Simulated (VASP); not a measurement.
Crystal: Ra2Sb.

```xyz
3
Lattice="5.1301 0.0000 0.0000 -2.5651 4.4428 0.0000 0.0000 0.0000 8.4030" Properties=species:S:1:pos:R:3 pbc="T T T"
Ra    0.0000    2.9619    1.9645
Ra    2.5651    1.4809    6.4385
Sb    0.0000    0.0000    0.0000
```

```yaml
Program: VASP 6.6.1
Task: relaxation of shape and atoms at fixed volume
Functional: PBEsol
Potentials_or_basis: VASP PAW PBE potentials, release 64 (Ra_sv, Sb)
Cutoff: 600 eV
k_mesh: 4 × 4 × 4
Occupations: gaussian, width 0.05 eV
Spin: no spin polarisation
```

At the start: pressure -0.9 GPa; volume 63.84 Å³/atom.

**Question.** How do energy, volume and symmetry change on relaxing?

**Answer.** Over 5 steps the energy falls by 16.2 meV/atom; space group P-3m1 (No. 164, to 0.1 Å) before and after.

The path:
| step | energy change (eV) | largest force (eV/Å) | pressure (GPa) | volume (Å³) |
| --- | --- | --- | --- | --- |
| 1 | 0.0000 | 0.4226 | -0.95 | 191.52 |
| 2 | -0.0156 | 0.3452 | -0.86 | 191.52 |
| 3 | -0.0436 | 0.1036 | -0.35 | 191.52 |
| 4 | -0.0467 | 0.0189 | -0.15 | 191.52 |
| 5 | -0.0487 | 0.0162 | -0.16 | 191.52 |

Final structure:
```
Ra Sb
1.0
     5.08614    0.00000    0.00000
    -2.54307    4.40472    0.00000
     0.00000    0.00000    8.54891
Ra Sb
2 1
Direct
  0.33333 0.66667 0.21987
  0.66667 0.33333 0.78013
  0.00000 0.00000 0.00000
```

Caveat: the PAW data sets were made with another functional, which shifts forces and pressure a little.

Cost: the PBEsol cell relaxation behind this (3 atoms in its input) took 3.4 min on one MPI rank of AMD EPYC 7R43 (Zen 3). Command: `mpirun -np 1 vasp_std > vasp.out`. The host was shared with other jobs.
